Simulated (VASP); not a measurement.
Set up this calculation in VASP 6.6.1, as the native input.

- Task: single point
- Functional: PBE
- Potentials or basis: VASP PAW PBE potentials, release 64 (Cd, S, Hg)
- Cutoff: 520 eV
- k mesh: 2 × 2 × 2
- Occupations: fermi-dirac, width 0.039 eV
- Spin: no spin polarisation
- Dipole correction: no
- Further INCAR settings: LREAL = Auto; ALGO = Normal; EDIFF = 1e-06; NBANDS = 86

The structure of CdHgS2 lies in POSCAR:

```
CdHgS2
1.0
    8.3968270000      0.0000000000      0.0000000000
    0.0000000000      8.3968270000      0.0000000000
    0.0000000000      0.0000000000      5.9090100000
Cd S Hg
4 8 4
Direct
   -0.0014071982      0.0023404079     -0.0016774384
    0.0031022433      0.5014004695     -0.0005549153
    0.4966903570      0.0001712552      0.0023137548
    0.5038818830      0.5019580611     -0.0006166854
   -0.0115612719      0.2502147537      0.2447095199
    0.2513948424     -0.0037320050      0.7478567476
    0.0025379825      0.7401150458      0.2422959176
    0.2450669759      0.4997047099      0.7527347221
    0.4990542261      0.2528243109      0.2462380331
    0.7478354621     -0.0006641795      0.7563483562
    0.4950580737      0.7483978174      0.2398586227
    0.7506211573      0.5039615560      0.7568211934
    0.2496755024      0.2484792172      0.5028622392
    0.2524227306      0.7505299323      0.4975232738
    0.7507088094      0.2501184078      0.4995994253
    0.7489604109      0.7491045129      0.5011460465
```

One way to write it, as run:

INCAR

```
ALGO = Normal
EDIFF = 1E-6
ENCUT = 520
GGA = PE
ISIF = 2
ISMEAR = -1
LASPH = T
LCHARG = F
LREAL = Auto
LWAVE = F
NBANDS = 86
NELM = 60
PREC = Accurate
SIGMA = 0.039
```

KPOINTS

```
k-points
0
Gamma
  2 2 2
```

Potentials or basis: VASP PAW PBE potentials, release 64 (Cd, S, Hg).

The run is started by

```console
$ cat potpaw_PBE.64/Cd/POTCAR potpaw_PBE.64/S/POTCAR potpaw_PBE.64/Hg/POTCAR > POTCAR
$ mpirun -np 1 vasp_std > vasp.out
```

Results of the run:

| Item | Value |
| --- | --- |
| Pressure | 1.3 GPa |
| Largest force | 0.805 eV/Å |
| Band gap on the k mesh | 0.25 eV |

Caveat: the k points lie up to 0.53 Å⁻¹ apart; the atoms stand as in a frame of molecular dynamics; spin-orbit coupling is left out, which moves the levels of the heavy elements.

It took 14 min on 1 thread of Intel Xeon 8259CL, with other jobs on the host, peak memory 0.56 GiB.
